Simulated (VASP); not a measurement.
A run of VASP 6.6.1:

Contents of INCAR:

```
  ALGO = Normal
  EDIFF = 1E-6
  ENCUT = 520
  GGA = PE
  ISIF = 2
  ISMEAR = 0
  LASPH = T
  LCHARG = F
  LREAL = F
  LWAVE = F
  NBANDS = 24
  NELM = 60
  PREC = Accurate
  SIGMA = 0.15
```

KPOINTS

```
k-points
0
Gamma
  15 15 8
```

The input POSCAR:

```
TaN
1.0
    3.0335756640      0.0000000000      0.0000000000
   -1.5167878320      2.6271535893      0.0000000000
    0.0000000000      0.0000000000      5.9142266377
Ta N
2 2
Direct
    0.0000000000      0.0000000000      0.0000000000
    0.0000000000      0.0000000000      0.5000000000
    0.3333333333      0.6666666667      0.2500000000
    0.6666666667      0.3333333333      0.7500000000
```

Potentials or basis: VASP PAW PBE potentials, release 64 (Ta_pv, N).

Launch:

```bash
$ cat potpaw_PBE.64/Ta_pv/POTCAR potpaw_PBE.64/N/POTCAR > POTCAR
$ mpirun -np 1 vasp_std > vasp.out
```

Hardware: 1 thread of Intel(R) Xeon(R) 6975P-C (Granite Rapids) (shared host).

Estimate the wall time of this run.

It took 51 s on 1 thread of Intel(R) Xeon(R) 6975P-C (Granite Rapids) (shared host), peak memory 0.27 GiB. Counts: scf iterations 13, k points 135.
